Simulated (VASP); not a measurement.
# Al2Cu: elastic constants with PBEsol

Crystal: Al2Cu.

```
Al Cu
1.0
    -1.88681    1.88681    2.66836
     1.88681   -1.88681    2.66836
     1.88681    1.88681   -2.66836
Al Cu
2 1
Direct
  0.75000 0.25000 0.50000
  0.25000 0.75000 0.50000
  0.50000 0.50000 0.00000
```

| Property | Result |
| --- | --- |
| Program | VASP 6.6.1 |
| Task | elastic constants |
| Functional | PBEsol |
| Potentials or basis | VASP PAW PBE potentials, release 64 (Al, Cu) |
| Cutoff | 600 eV |
| k mesh | 16 × 16 × 16 |
| Occupations | fermi-dirac, width 0.15 eV |
| Spin | no spin polarisation |
| Dipole correction | no |
| Ions in elastic constants | relaxed |
| Further INCAR settings | ALGO = Normal; EDIFF = 1e-08; IBRION = 6; POTIM = 0.015; NSW = 1; ISIF = 3 |

```yaml
Elastic_constants_C11_C12_C44: 353, 179, 87 GPa
Voigt_bulk_modulus: 239 GPa
Highest_phonon_frequency_at_Γ: 412 cm⁻¹
```

Phonon frequencies in cm⁻¹ (negative: imaginary):
```tsv
q point	frequencies
(0.000, 0.000, 0.000)	0 0 0 373 373 373 412 412 412
```

Elastic tensor in Voigt notation (GPa, in the Cartesian axes of the cell as first typed):
```
353 179 184   0   0   0
179 353 184   0   0   0
184 184 349   0   0   0
  0   0   0  87   0   0
  0   0   0   0  87   0
  0   0   0   0   0  82
```

Clamped-ion elastic tensor (GPa):
```
416 117 184   0   0   0
117 416 184   0   0   0
184 184 349   0   0   0
  0   0   0 150   0   0
  0   0   0   0 150   0
  0   0   0   0   0  82
```

It took 71 min on 1 thread of Oxide Virtual Turin-like Processor (shared host), peak memory 1.1 GiB.

Note on the elastic constants: the cell is under a pressure of 35.3 GPa, the mean of the first three numbers on the first "in kB" line of OUTCAR. With IBRION = 6, VASP's tables follow a convention in which the nine constants of the upper-left block (C11, C12, …, C33) lack the cell's pressure, while stability, moduli and sound speeds follow from the slopes of stress against strain, which include it. So 35.3 GPa was added to those nine, and the others, such as C44, are unchanged. That makes C11 353 GPa in place of 318, and the Voigt bulk modulus 239 GPa in place of 203.

Caveat: the cell is under stress, which shifts elastic constants; the PAW data sets were made with another functional, which shifts forces and pressure a little.
